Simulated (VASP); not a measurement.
Pd:

```
Pd
1.0
     2.75277    0.00000    0.00000
     1.37638    2.38397    0.00000
     1.37638    0.79466    2.24762
Pd
1
Cartesian
  0.0000 0.0000 0.0000
```

- Program: VASP 6.6.1
- Task: relaxation of cell and atoms
- Functional: PBE
- Potentials or basis: VASP PAW PBE potentials, release 64 (Pd)
- Cutoff: 500 eV
- k mesh: 11 × 11 × 11
- Occupations: methfessel-paxton, width 0.1 eV
- Spin: no spin polarisation

At the start: pressure 7.1 GPa; volume 14.75 Å³/atom.

Task: How do energy, volume and symmetry change on relaxing?

Result: Over 3 steps the energy falls by 12.3 meV/atom and the volume is 15.33 Å³/atom (+4.0 %); space group Fm-3m (No. 225, to 0.05 Å).

The path:
```tsv
step	energy change (eV)	largest force (eV/Å)	pressure (GPa)	volume (Å³)
1	0.0000	0.0000	7.14	14.75
2	0.0107	0.0000	-7.94	16.20
3	-0.0123	0.0000	-0.07	15.33
```

Final structure:
```yaml
crystal:
  lattice:
    - [2.78864, 0.00000, 0.00000]
    - [1.39432, 2.41503, 0.00000]
    - [1.39432, 0.80501, 2.27692]
  atoms:
    - { symbol: Pd, position: [0.00000, 0.00000, 0.00000] }
```

The PBE cell relaxation behind this took 22 s (wall time) on one MPI rank of Intel Xeon 8259CL. The command was `mpirun -np 1 vasp_std > vasp.out`. The host was shared with other jobs.
